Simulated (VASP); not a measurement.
# B (Fm-3m) in VASP: notebook

B is run at these levels: PBEsol; tasks: single point, relaxation of cell and atoms.

Program: VASP 6.6.1. These are calculated values, not measurements. Logs are shortened: lines on timing, memory, paths and dates and some standing lists are left out, and cuts for length are marked.

## Step 1: The cell of the first run

It takes space group Fm-3m (No. 225, cubic). The conventional cell has a = 2.857 Å, b = 2.857 Å, c = 2.857 Å, α = 90.00°, β = 90.00°, γ = 90.00°. B (site symmetry m-3m) has 12 B at 2.02 Å within 2.7 Å.

## Step 2: Single point, PBEsol

INCAR

```
SYSTEM = B
PREC = Accurate ; ENCUT = 520
EDIFF = 1E-6 ; ISMEAR = 0
SIGMA = 0.1 ; LREAL = .False.
LASPH = .True. ; NELM = 80
ALGO = Normal ; ISIF = 2
LWAVE = .False. ; LCHARG = .False.
GGA = PS ; NBANDS = 8
```

KPOINTS

```
regular mesh
0
Gamma
  10 10 10
  0 0 0
```

POSCAR

```
B
1.0
    0.0000000000      1.4285770449      1.4285770449
    1.4285770449      0.0000000000      1.4285770449
    1.4285770449      1.4285770449      0.0000000000
B
1
Direct
    0.0000000000      0.0000000000      0.0000000000
```

Potentials or basis: VASP PAW PBE potentials, release 64 (B).

The run is started by

```
> cat potpaw_PBE.64/B/POTCAR > POTCAR
> mpirun -np 1 vasp_std > vasp.out
```

OUTCAR:

```text
SYSTEM = B
   PREC = Accurate
   ENCUT = 520
   EDIFF = 1E-6
   ISMEAR = 0
   LREAL = .False.
   LASPH = .True.
   NELM = 80
   ISIF = 2
   GGA = PS

 ion  position               nearest neighbor table
   1  0.000  0.000  0.000-

  LATTYP: Found a face centered cubic cell.
 ALAT       =     2.8571540898

  Lattice vectors:

 A1 = (   0.0000000000,   1.4285770449,   1.4285770449)
 A2 = (   1.4285770449,   0.0000000000,   1.4285770449)
 A3 = (   1.4285770449,   1.4285770449,   0.0000000000)

Analysis of symmetry for initial positions (statically):
=====================================================================
 Subroutine PRICEL returns:
 Original cell was already a primitive cell.

 Routine SETGRP: Setting up the symmetry group for a
 face centered cubic supercell.

 Subroutine GETGRP returns: Found 48 space group operations
[... 9 lines left out ...]

 Routine SETGRP: Setting up the symmetry group for a
 face centered cubic supercell.

 Subroutine GETGRP returns: Found 48 space group operations
[... 11 lines left out ...]
                                     Primitive cell

  volume of cell :       5.8310

  direct lattice vectors                    reciprocal lattice vectors
     0.000000000  1.428577045  1.428577045    -0.349998624  0.349998624  0.349998624
     1.428577045  0.000000000  1.428577045     0.349998624 -0.349998624  0.349998624
     1.428577045  1.428577045  0.000000000     0.349998624  0.349998624 -0.349998624

  length of vectors
     2.020313032  2.020313032  2.020313032     0.606215399  0.606215399  0.606215399

  position of ions in fractional coordinates (direct lattice)
     0.000000000  0.000000000  0.000000000

  ion indices of the primitive-cell ions
   primitive index   ion index
                 1           1

----------------------------------------------------------------------------------------

 KPOINTS: regular mesh

Automatic generation of k-mesh.
 Grid dimensions read from file:
 generate k-points for:   10   10   10

 Generating k-lattice:

  Cartesian coordinates                     Fractional coordinates (reciprocal lattice)
    -0.034999862  0.034999862  0.034999862     0.100000000  0.000000000  0.000000000
     0.034999862 -0.034999862  0.034999862     0.000000000  0.100000000  0.000000000
     0.034999862  0.034999862 -0.034999862     0.000000000  0.000000000  0.100000000

  Length of vectors
     0.060621540  0.060621540  0.060621540

  Shift w.r.t. Gamma in fractional coordinates (k-lattice)
     0.000000000  0.000000000  0.000000000

 Subroutine IBZKPT returns following result:
 ===========================================

 Found     47 irreducible k-points:

 Following reciprocal coordinates:
            Coordinates               Weight
  0.000000  0.000000  0.000000      1.000000
  0.100000  0.000000  0.000000      8.000000
  0.200000  0.000000  0.000000      8.000000
  0.300000  0.000000  0.000000      8.000000
  0.400000  0.000000  0.000000      8.000000
  0.500000  0.000000  0.000000      4.000000
[... 16 lines left out ...]
  0.300000  0.300000  0.000000      6.000000
  0.400000  0.300000  0.000000     24.000000
 [... further k-points ...]
   k-points           NKPTS =     47   k-points in BZ     NKDIM =     47   number of bands    NBANDS=      8
   number of dos      NEDOS =    301   number of ions     NIONS =      1
   total plane-waves  NPLWV =   4096
   dimension x,y,z NGX =    16 NGY =   16 NGZ =   16
   dimension x,y,z NGXF=    32 NGYF=   32 NGZF=   32
   ions per type =               1
   NGX,Y,Z   is equivalent  to a cutoff of  13.17, 13.17, 13.17 a.u.
   NGXF,Y,Z  is equivalent  to a cutoff of  26.33, 26.33, 26.33 a.u.
 SYSTEM =  B
   PREC   = accura    normal or accurate (medium, high low for compatibility)
   ISTART =      0    job   : 0-new  1-cont  2-samecut
   ICHARG =      2    charge: 1-file 2-atom 10-const
   ISPIN  =      1    spin polarized calculation?
   LNONCOLLINEAR =      F non collinear calculations
   LSORBIT =      F    spin-orbit coupling
   LASPH  =      T    aspherical Exc in radial PAW
   ENCUT  =  520.0 eV  38.22 Ry    6.18 a.u.   3.76  3.76  3.76*2*pi/ulx,y,z
   NELM   =     80;   NELMIN=  2; NELMDL= -5     # of ELM steps
   EDIFF  = 0.1E-05   stopping-criterion for ELM
   LREAL  =      F    real-space projection
   EDIFFG = 0.1E-04   stopping-criterion for IOM
   NSW    =      0    number of steps for IOM
   IBRION =     -1    ionic relax: 0-MD 1-quasi-New 2-CG
   NFREE  =      0    steps in history (QN), initial steepest desc. (CG)
   ISIF   =      2    stress and relaxation
   ISYM   =      2    0-nonsym 1-usesym 2-fastsym
   POTIM  = 0.5000    time-step for ionic-motion
   TEBEG  =    0.0;   TEEND  =   0.0 temperature during run
   PSTRESS=    0.0 pullay stress
   NELECT =       3.0000    total number of electrons
   NUPDOWN=      -1.0000    fix difference up-down
   EMIN   =  10.00;   EMAX   =-10.00  energy-range for DOS
   EFERMI =   0.00;   METHOD = LEGACY
   ISMEAR =     0;   SIGMA  =   0.10  broadening in eV -4-tet -1-fermi 0-gaus
   EFERMI_NEDOS =   21; number of points for ismear=-14 and -15
   IALGO  =     38    algorithm
   IMIX   =      4    mixing-type and parameters
     AMIX     =   0.40;   BMIX     =  1.00
     AMIX_MAG =   1.60;   BMIX_MAG =  1.00
  volume/ion in A,a.u.               =       5.83        39.35
  Fermi-wavevector in a.u.,A,eV,Ry     =   1.311802  2.478946 23.413234  1.720824
  Thomas-Fermi vector in A             =   2.442238
   LORBIT       =      0    0 simple, 1 ext, 2 COOP (PROOUT), +10 PAW based schemes
   GGA     = PS    functional components
   LHFCALC =     F    Hartree Fock is set to
   AEXX    =    0.0000 exact exchange contribution
   IVDW    =     0    specifies the selected vdW correction
   LEPSILON=     F    determine dielectric tensor
   LRPA    =     F    only Hartree local field effects (RPA)
 non-spin polarized calculation
 Gauss-broadening in eV      SIGMA  =   0.10
  energy-cutoff  :      520.00
  volume of cell :        5.83
 maximum number of plane-waves:       169
   NGX =  7   NGY =  7   NGZ =  7

 number of electron       3.0000000 magnetization

 Free energy of the ion-electron system (eV)
  ---------------------------------------------------
  ext. energy  EPLUGINS =         0.00000000
  ---------------------------------------------------
  free energy    TOTEN  =        -5.74243614 eV

  energy without entropy =       -5.74082440  energy(sigma->0) =       -5.74163027

 E-fermi :  10.6519     XC(G=0): -13.0776

 val. band max:       10.5423916956   @ k =  -0.4000   0.5000   0.1000
 cond. band min:      10.7280708057   @ k =  -0.3000   0.2000   0.0000
 fundamental gap:      0.1856791101
 Fermi energy:        10.6518777053

 k-point     1 :       0.0000    0.0000    0.0000
  band No.  band energies     occupation
      1      -8.6334      2.00000
      2      26.8205      0.00000
      3      26.8205      0.00000
      4      26.8205      0.00000
      5      43.3472      0.00000
      6      43.3472      0.00000
      7      43.3472      0.00000
      8      47.0884      0.00000

 k-point     2 :       0.1000    0.0000    0.0000
  band No.  band energies     occupation
      1      -8.1950      2.00000
      2      24.6986      0.00000
      3      26.3920      0.00000
      4      26.3920      0.00000
      5      40.7362      0.00000
      6      44.2616      0.00000
      7      44.2616      0.00000
      8      51.5080      0.00000

 k-point     3 :       0.2000    0.0000    0.0000
  band No.  band energies     occupation
      1      -6.8820      2.00000
      2      19.5410      0.00000
      3      25.4691      0.00000
      4      25.4691      0.00000
      5      40.3151      0.00000
      6      44.8610      0.00000
      7      44.8610      0.00000
      8      47.9612      0.00000

 k-point     4 :       0.3000    0.0000    0.0000
  band No.  band energies     occupation
      1      -4.7126      2.00000
      2      13.6360      0.00000
      3      24.5927      0.00000
      4      24.5927      0.00000
      5      41.7569      0.00000
      6      42.7155      0.00000
      7      42.7155      0.00000
      8      45.1152      0.00000

 k-point     5 :       0.4000    0.0000    0.0000
  band No.  band energies     occupation
      1      -1.7998      2.00000
      2       8.2422      2.00000
      3      24.0287      0.00000
      4      24.0287      0.00000
      5      40.7700      0.00000
      6      40.7700      0.00000
      7      42.8192      0.00000
      8      44.3502      0.00000

 k-point     6 :       0.5000    0.0000    0.0000
  band No.  band energies     occupation
      1       0.5470      2.00000
      2       5.0391      2.00000
      3      23.8401      0.00000
      4      23.8401      0.00000
      5      40.0675      0.00000
      6      40.0675      0.00000
      7      42.4301      0.00000
      8      45.2196      0.00000

 k-point     7 :       0.1000    0.1000    0.0000
  band No.  band energies     occupation
      1      -8.0486      2.00000
      2      25.1441      0.00000
      3      25.1441      0.00000
      4      26.5542      0.00000
      5      38.3581      0.00000
      6      45.7750      0.00000
      7      45.7750      0.00000
      8      47.0106      0.00000
[... 133 lines left out ...]
 k-point    20 :      -0.4000    0.2000    0.0000
  band No.  band energies     occupation
      1       1.9085      2.00000
      2       6.4334      2.00000
      3      18.0022      0.00000
      4      21.6227      0.00000
      5      33.3653      0.00000
      6      45.7263      0.00000
      7      46.4652      0.00000
      8      51.9044      0.00000

 k-point    21 :      -0.3000    0.2000    0.0000
  band No.  band energies     occupation
      1      -1.2368      2.00000
      2      10.7281      0.28124
      3      17.4945      0.00000
      4      23.2628      0.00000
      5      35.2381      0.00000
      6      44.6721      0.00000
      7      45.1402      0.00000
      8      53.6230      0.00000

 k-point    22 :      -0.2000    0.2000    0.0000
  band No.  band energies     occupation
      1      -3.9667      2.00000
      2      15.3790      0.00000
      3      18.4007      0.00000
      4      25.0392      0.00000
      5      38.0594      0.00000
      6      41.8908      0.00000
      7      45.2131      0.00000
      8      49.1938      0.00000

 k-point    23 :       0.3000    0.3000    0.0000
  band No.  band energies     occupation
      1      -3.4020      2.00000
      2      19.2210      0.00000
      3      19.2210      0.00000
      4      20.8754      0.00000
      5      29.6734      0.00000
      6      32.4433      0.00000
      7      56.3944      0.00000
      8      56.3944      0.00000

 k-point    24 :       0.4000    0.3000    0.0000
  band No.  band energies     occupation
      1      -1.2728      2.00000
      2      15.8079      0.00000
      3      17.9157      0.00000
      4      18.4647      0.00000
      5      30.0983      0.00000
      6      32.8842      0.00000
      7      56.3539      0.00000
      8      58.2803      0.00000

 [... further k-points ...]
[... 5 lines left out ...]
  --------------------------------------------------------------------------------------
  -------------------------------------------------------------------------------------
  Total       -0.0017299     -0.0017299     -0.0017299      0.0000000     -0.0000000     -0.0000000
  in kB       -0.4753230     -0.4753230     -0.4753230      0.0000000     -0.0000000     -0.0000000
  external PRESSURE =      -0.4753230 kB  Pullay stress =       0.0000000 kB

 VOLUME and BASIS-vectors are now :
 -----------------------------------------------------------------------------
  energy-cutoff  :      520.00
  volume of cell :        5.83
      direct lattice vectors                 reciprocal lattice vectors
     0.000000000  1.428577045  1.428577045    -0.349998624  0.349998624  0.349998624
     1.428577045  0.000000000  1.428577045     0.349998624 -0.349998624  0.349998624
     1.428577045  1.428577045  0.000000000     0.349998624  0.349998624 -0.349998624

 POSITION                                       TOTAL-FORCE (eV/Angst)
 -----------------------------------------------------------------------------------
      0.00000      0.00000      0.00000         0.000000      0.000000     -0.000000
 -----------------------------------------------------------------------------------
    total drift:                               -0.000000     -0.000000     -0.000000

  FREE ENERGIE OF THE ION-ELECTRON SYSTEM (eV)
  ---------------------------------------------------
  free  energy   TOTEN  =        -5.7424361354 eV

  energy  without entropy=       -5.7408243985  energy(sigma->0) =       -5.74163027
```

It took 0.8 s on 1 thread of Intel Xeon 6975P-C (Granite Rapids), shared host; peak memory 0.1 GiB.

What came out:

- Free energy: -5.7424 eV
- Pressure: 0.0 GPa

Levels at points of the mesh, in eV from the Fermi level:
```csv
k point,band 1,band 2,band 3,band 4
"(0.00, 0.00, 0.00)",-19.29,16.17,16.17,16.17
"(0.50, 0.00, 0.00)",-10.10,-5.61,13.19,13.19
"(0.50, 0.50, 0.00)",-7.27,-0.22,6.16,6.16
```

Caveat: the k points lie up to 0.38 Å⁻¹ apart; the PAW data sets were made with another functional, which shifts forces and pressure a little.

(Part 1 of 3 ends here.)
